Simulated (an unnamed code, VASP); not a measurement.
# TiO2: VASP beside the unnamed code

```
CELL_PARAMETERS angstrom
4.59695 0.00000 0.00000
0.00000 4.59695 0.00000
0.00000 0.00000 2.95354
ATOMIC_POSITIONS crystal
Ti 0.00000 0.00000 0.00000
Ti 0.50000 0.50000 0.50000
O 0.30463 0.30463 0.00000
O 0.19537 0.80463 0.50000
O 0.69537 0.69537 0.00000
O 0.80463 0.19537 0.50000
```

Alike in both runs: task single point; functional r2SCAN; k mesh 6 × 6 × 10; occupations gaussian, width 0.02 eV; no spin polarisation.

```csv
,VASP,unnamed code
version,VASP 6.6.1,unnamed code
potentials or method,"VASP PAW PBE potentials, release 64 (Ti_sv, O)","scalar-relativistic, plane waves, PAW"
plane-wave cutoff (eV),660,500
valence electrons in the cell,48,48
```

```tsv
	VASP	unnamed code	unnamed code less VASP
gap on the k mesh at the Fermi level (eV)	2.23	2.22	-0.010
least direct gap on the mesh (eV)	2.23	2.22	-0.010
pressure (GPa)	1.0	0.0	-0.99
traceless stress, the component that is largest in VASP (GPa)	0.47	0.02	-0.453
rms of the force components (eV/Å)	0.015	0.001	-0.0136
```

VASP's potentials were made for PBE, not for r2SCAN. Atom by atom the forces differ by 0.014 eV/Å (rms over components). The functional is the same, so the differences come from potentials, cutoffs and numerics.

Run times:

|  | VASP | unnamed code |
| --- | --- | --- |
| wall time | not given | 3.3 s |
| run on | 1 core | 4 threads |
| processor | virtual AMD Turin | Intel Xeon 6975P-C (Granite Rapids) |
| launch command | `mpirun -np 1 vasp_std > vasp.out` | `dft run input.yaml --threads 4 --pin off --max-ram 12288MiB --backend cpu --events-out ev --progress --plain --runs-dir out` |

Each run was timed once on a host shared with other jobs, which can slow it. A time includes anything else that the run computed. The unnamed code was a development build.
